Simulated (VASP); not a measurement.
# BaZrO3 (Pm-3m) in VASP: notebook, part 2 of 2

VASP 6.6.1. The steps go on from the part before.

### 3 Relaxation of cell and atoms, PBE

This run uses another cell than the first one, of 14.95 Å³/atom.

INCAR

```
SYSTEM = BaZrO3
PREC = Accurate
ENCUT = 600
EDIFF = 1E-7
ISMEAR = 0
SIGMA = 0.02
LREAL = .FALSE.
LASPH = .TRUE.
NELM = 120
ALGO = Normal
ISIF = 3
LWAVE = .FALSE.
LCHARG = .FALSE.
GGA = PE
IBRION = 2
NSW = 100
EDIFFG = -0.002
GGA_COMPAT = .FALSE.
NELMIN = 4
```

KPOINTS

```
Automatic mesh
0
G
  6 6 6
  0 0 0
```

POSCAR

```
BaZrO3
1.0
    4.2123871500      0.0000000000      0.0000000000
    0.0000000000      4.2123871500      0.0000000000
    0.0000000000      0.0000000000      4.2123871500
Ba Zr O
1 1 3
Direct
    0.0000000000      0.0000000000      0.0000000000
    0.5000000000      0.5000000000      0.5000000000
    0.5000000000      0.5000000000      0.0000000000
    0.5000000000      0.0000000000      0.5000000000
    0.0000000000      0.5000000000      0.5000000000
```

Potentials or basis: VASP PAW PBE potentials, release 64 (Ba_sv, Zr_sv, O).

Command:

```
$ cat potpaw_PBE.64/Ba_sv/POTCAR potpaw_PBE.64/Zr_sv/POTCAR potpaw_PBE.64/O/POTCAR > POTCAR
$ mpirun -np 1 vasp_std > vasp.out
```

OUTCAR:

```text
SYSTEM = BaZrO3
   PREC = Accurate
   ENCUT = 600
   EDIFF = 1E-7
   ISMEAR = 0
   LREAL = .FALSE.
   LASPH = .TRUE.
   NELM = 120
   ISIF = 3
   GGA = PE
   IBRION = 2
   NSW = 100
   EDIFFG = -0.002
   NELMIN = 4

 ion  position               nearest neighbor table
   1  0.000  0.000  0.000-   3 2.98   4 2.98   5 2.98   4 2.98   5 2.98   3 2.98   5 2.98   5 2.98
                             3 2.98   4 2.98   4 2.98   3 2.98   2 3.65   2 3.65   2 3.65   2 3.65
   2  0.500  0.500  0.500-   3 2.11   4 2.11   5 2.11   3 2.11   4 2.11   5 2.11   1 3.65   1 3.65
                             1 3.65   1 3.65   1 3.65   1 3.65   1 3.65   1 3.65
   3  0.500  0.500  0.000-   2 2.11   2 2.11   1 2.98   1 2.98   1 2.98   1 2.98
   4  0.500  0.000  0.500-   2 2.11   2 2.11   1 2.98   1 2.98   1 2.98   1 2.98
   5  0.000  0.500  0.500-   2 2.11   2 2.11   1 2.98   1 2.98   1 2.98   1 2.98

  LATTYP: Found a simple cubic cell.
 ALAT       =     4.2123871500

  Lattice vectors:

 A1 = (   4.2123871500,   0.0000000000,   0.0000000000)
 A2 = (   0.0000000000,   4.2123871500,   0.0000000000)
 A3 = (   0.0000000000,   0.0000000000,   4.2123871500)

Analysis of symmetry for initial positions (statically):
=====================================================================
 Subroutine PRICEL returns:
 Original cell was already a primitive cell.

 Routine SETGRP: Setting up the symmetry group for a
 simple cubic supercell.

 Subroutine GETGRP returns: Found 48 space group operations
 (whereof 48 operations were pure point group operations)
 out of a pool of 48 trial point group operations.

The static configuration has the point symmetry O_h .

Analysis of symmetry for dynamics (positions and initial velocities):
=====================================================================
 Subroutine PRICEL returns:
 Original cell was already a primitive cell.

 Routine SETGRP: Setting up the symmetry group for a
 simple cubic supercell.

 Subroutine GETGRP returns: Found 48 space group operations
 (whereof 48 operations were pure point group operations)
 out of a pool of 48 trial point group operations.

The dynamic configuration has the point symmetry O_h .

[... 112 lines left out ...]
   EMIN   =  10.00;   EMAX   =-10.00  energy-range for DOS
   EFERMI =   0.00;   METHOD = LEGACY
   ISMEAR =     0;   SIGMA  =   0.02  broadening in eV -4-tet -1-fermi 0-gaus
   EFERMI_NEDOS =   21; number of points for ismear=-14 and -15
   IALGO  =     38    algorithm
   IMIX   =      4    mixing-type and parameters
     AMIX     =   0.40;   BMIX     =  1.00
     AMIX_MAG =   1.60;   BMIX_MAG =  1.00
  volume/ion in A,a.u.               =      14.95       100.88
  Fermi-wavevector in a.u.,A,eV,Ry     =   1.329127  2.511686 24.035768  1.766579
  Thomas-Fermi vector in A             =   2.458313
   LORBIT       =      0    0 simple, 1 ext, 2 COOP (PROOUT), +10 PAW based schemes
   GGA     = PE    functional components
   LHFCALC =     F    Hartree Fock is set to
   AEXX    =    0.0000 exact exchange contribution
   IVDW    =     0    specifies the selected vdW correction
   LEPSILON=     F    determine dielectric tensor
   LRPA    =     F    only Hartree local field effects (RPA)
 conjugate gradient relaxation of ions
 non-spin polarized calculation
 Gauss-broadening in eV      SIGMA  =   0.02
  energy-cutoff  :      600.00
  volume of cell :       74.75
 maximum number of plane-waves:      2517
 NGX is ok and might be reduce to    36
   NGX = 17   NGY = 17   NGZ = 17

--------------------------------------- Ionic step        1  -------------------------------------------

 number of electron      40.0000018 magnetization

 Free energy of the ion-electron system (eV)
  ---------------------------------------------------
  ext. energy  EPLUGINS =         0.00000000
  ---------------------------------------------------
  free energy    TOTEN  =       -41.72150783 eV

  energy without entropy =      -41.72150783  energy(sigma->0) =      -41.72150783

------------------------ aborting loop because EDIFF is reached ----------------------------------------

  FORCE on cell =-STRESS in cart. coord.  units (eV):
  Direction    XX          YY          ZZ          XY          YZ          ZX
  --------------------------------------------------------------------------------------
  -------------------------------------------------------------------------------------
  Total        1.1419897      1.1419897      1.1419897      0.0000000      0.0000000      0.0000000
  in kB       24.4786769     24.4786769     24.4786769      0.0000000      0.0000000      0.0000000
  external PRESSURE =      24.4786769 kB  Pullay stress =       0.0000000 kB
[... 65 lines left out ...]
--------------------------------------- Ionic step        3  -------------------------------------------

 number of electron      40.0000023 magnetization

 Free energy of the ion-electron system (eV)
  ---------------------------------------------------
  ext. energy  EPLUGINS =         0.00000000
  ---------------------------------------------------
  free energy    TOTEN  =       -41.73047429 eV

  energy without entropy =      -41.73047429  energy(sigma->0) =      -41.73047429

 E-fermi :   3.8029     XC(G=0): -10.6157

 val. band max:        3.5700231758   @ k =   0.5000   0.5000   0.5000
 cond. band min:       6.6915522104   @ k =   0.0000   0.0000   0.0000
 fundamental gap:      3.1215290347
 Fermi energy:         3.8029047204

 k-point     1 :       0.0000    0.0000    0.0000
  band No.  band energies     occupation
      1     -43.6416      2.00000
      2     -21.8405      2.00000
      3     -21.7622      2.00000
      4     -21.7622      2.00000
      5     -21.7622      2.00000
      6     -12.7470      2.00000
[... 561 lines left out ...]
  FREE ENERGIE OF THE ION-ELECTRON SYSTEM (eV)
  ---------------------------------------------------
  free  energy   TOTEN  =       -41.7304742937 eV

  energy  without entropy=      -41.7304742937  energy(sigma->0) =      -41.73047429

 reached required accuracy - stopping structural energy minimisation
```

OSZICAR:

```text
N       E                     dE             d eps       ncg     rms          rms(c)
DAV:   1     0.354483489942E+03    0.35448E+03   -0.24149E+04   960   0.182E+03
DAV:   2    -0.274777714194E+02   -0.38196E+03   -0.37570E+03  1248   0.411E+02
DAV:   3    -0.487887370469E+02   -0.21311E+02   -0.21291E+02  1584   0.976E+01
[... 33 lines left out ...]
DAV:   7    -0.417304710527E+02   -0.21931E-04   -0.62228E-05  1344   0.442E-02    0.987E-03
DAV:   8    -0.417304743185E+02   -0.32658E-05   -0.15984E-05  1080   0.257E-02    0.310E-03
DAV:   9    -0.417304744885E+02   -0.17002E-06   -0.90462E-07  1360   0.612E-03    0.149E-03
DAV:  10    -0.417304742162E+02    0.27232E-06   -0.23848E-07  1032   0.299E-03    0.458E-04
DAV:  11    -0.417304742937E+02   -0.77537E-07   -0.35023E-08   592   0.138E-03
   3 F= -.41730474E+02 E0= -.41730474E+02  d E =-.896646E-02
```

Wall time 86 s (1 thread of Intel Xeon (Emerald Rapids), shared host); peak memory 0.25 GiB.

Results:

```
Free energy                           : -41.7305 eV
Relaxed volume                        : 15.19 Å³/atom
Relaxed cell                          : a = 4.235 Å, b = 4.235 Å, c = 4.235 Å, α = 90.00°, β = 90.00°, γ = 90.00°
Space group after relaxing (to 0.1 Å) : Pm-3m (No. 221)
Energy gained by relaxing             : 1.8 meV/atom
Ionic steps                           : 3
Pressure after relaxing               : 0.0 GPa
Band gap on the k mesh                : 3.12 eV (least direct gap 3.38 eV)
```

Step by step:
| step | energy change (eV) | largest force (eV/Å) | pressure (GPa) | volume (Å³) |
| --- | --- | --- | --- | --- |
| 1 | 0.0000 | 0.0000 | 2.45 | 74.75 |
| 2 | 0.0012 | 0.0000 | -2.45 | 77.24 |
| 3 | -0.0090 | 0.0000 | 0.00 | 75.94 |

Final structure:
```cif
data_structure
_symmetry_space_group_name_H-M 'P 1'
_symmetry_Int_Tables_number 1
_cell_length_a 4.2347
_cell_length_b 4.2347
_cell_length_c 4.2347
_cell_angle_alpha 90.000
_cell_angle_beta 90.000
_cell_angle_gamma 90.000
_cell_volume 75.94
loop_
_atom_site_label
_atom_site_type_symbol
_atom_site_fract_x
_atom_site_fract_y
_atom_site_fract_z
_atom_site_occupancy
Ba1 Ba 0.00000 0.00000 0.00000 1
Zr1 Zr 0.50000 0.50000 0.50000 1
O1 O 0.50000 0.50000 0.00000 1
O2 O 0.50000 0.00000 0.50000 1
O3 O 0.00000 0.50000 0.50000 1
```

Caveat: spin-orbit coupling is left out, which moves the levels of the heavy elements. A k mesh can miss the band edges.
